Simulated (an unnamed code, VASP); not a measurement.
## CuO: VASP beside the unnamed code

The input INCAR:

```
SYSTEM = CuO
PREC = Accurate
ENCUT = 1340
EDIFF = 1E-6
ISMEAR = -1
SIGMA = 0.05
LREAL = .FALSE.
LASPH = .TRUE.
NELM = 120
ALGO = Normal
ISIF = 2
LWAVE = .FALSE.
LCHARG = .FALSE.
GGA = PS
NBANDS = 33
GGA_COMPAT = .FALSE.
```

The input KPOINTS:

```
regular mesh
0
G
  8 8 5
  0 0 0
```

Contents of POSCAR:

```
CuO
1.0
    2.2977570000     -1.6791320000      0.0000000000
    2.2977570000      1.6791320000      0.0000000000
   -0.8433432681      0.0000000000      5.0594363927
Cu O
2 2
Direct
    0.4968000000      0.0032000000      0.5000000000
    0.0032000000      0.4968000000      0.0000000000
    0.4056000000      0.5714000000      0.7537000000
    0.5714000000      0.4056000000      0.2537000000
```

The input input.yaml:

```yaml
crystal:
  lattice:
    - [2.297757, -1.679132, 0.0]
    - [2.297757, 1.679132, 0.0]
    - [-0.8433432681, 0.0, 5.0594363927]
  atoms:
    - { symbol: Cu, position: [0.4968, 0.0032, 0.5] }
    - { symbol: Cu, position: [0.0032, 0.4968, 0.0] }
    - { symbol: O, position: [0.4056, 0.5714, 0.7537] }
    - { symbol: O, position: [0.5714, 0.4056, 0.2537] }
hamiltonian:
  xc: pbesol
  pseudopotentials: { kind: paw }
kpoints:
  mp_grid: { grid: [8, 8, 5] }
  band_path:
    path:
      - [[0.0, 0.0, 0.0], [-0.5, -0.5, 0.0], [-0.5239584144, -0.5239584144, 0.3252789714], [-0.5, -0.5, 0.5], [-0.6329975919, -0.3670024081, 0.5]]
      - [[-0.3670024081, 0.3670024081, 0.5], [0.0, 0.0, 0.5], [-0.4760415856, -0.4760415856, 0.6747210286]]
      - [[-0.5, -0.5, 0.0], [-0.6127843635, -0.3872156365, 0.0]]
      - [[-0.3872156365, 0.3872156365, 0.0], [0.0, 0.0, 0.0], [-0.5, 0.0, 0.0]]
      - [[-0.5, 0.0, 0.5], [0.0, 0.0, 0.0]]
    npoints: 14
scf:
  occupations: { method: fermi_dirac, width: 0.05 }
  n_extra_bands: 10
output:
  forces: true
  stress: true
  eigenvalues: true
  fatbands: false
  write_density: true
  write_potential: true
  elf: true
  volumetric_format: npy
```

Alike in both runs: functional PBEsol; k mesh 8 × 8 × 5; occupations fermi-dirac, width 0.05 eV; no spin polarisation.

```csv
,VASP,unnamed code
version,VASP 6.6.1,unnamed code
potentials or method,"VASP PAW PBE potentials, release 64 (Cu_sv_GW, O_h)",unnamed-code PAW
plane-wave cutoff (eV),1340,420
valence electrons in the cell,50,50
task,single point,band structure
```

The unnamed code gave:

```
gap on the k mesh at the Fermi level (eV)                     : none
pressure (GPa)                                                : 4.2
traceless stress, the component that is largest in VASP (GPa) : -2.22
rms of the force components (eV/Å)                            : 0.462
```

What did VASP give for the same quantities?

gap on the k mesh at the Fermi level (eV): none; pressure (GPa): 3.9; traceless stress, the component that is largest in VASP (GPa): -2.18; rms of the force components (eV/Å): 0.464.

VASP's potentials were made for PBE, not for PBEsol. Atom by atom the forces differ by 0.003 eV/Å (rms over components). A gap of «none» marks a metal or a gap that the smearing closes.

Cost of the runs:

|  | VASP | unnamed code |
| --- | --- | --- |
| wall time | not given | 16 s |
| run on | 1 core | 2 threads |
| processor | Intel Xeon Platinum 8375C (Ice Lake) | Arm Neoverse V1 |
| launch command | `mpirun -np 1 vasp_std > vasp.out` | `dft run input.yaml --threads 2 --pin off --max-ram 5632MiB --backend cpu --events-out ev --progress --plain --runs-dir out` |

Each run was timed once on a host shared with other jobs, which can slow it. A run may also have computed things that aren't shown. The unnamed code was a development build. These times show the scale of the cost.
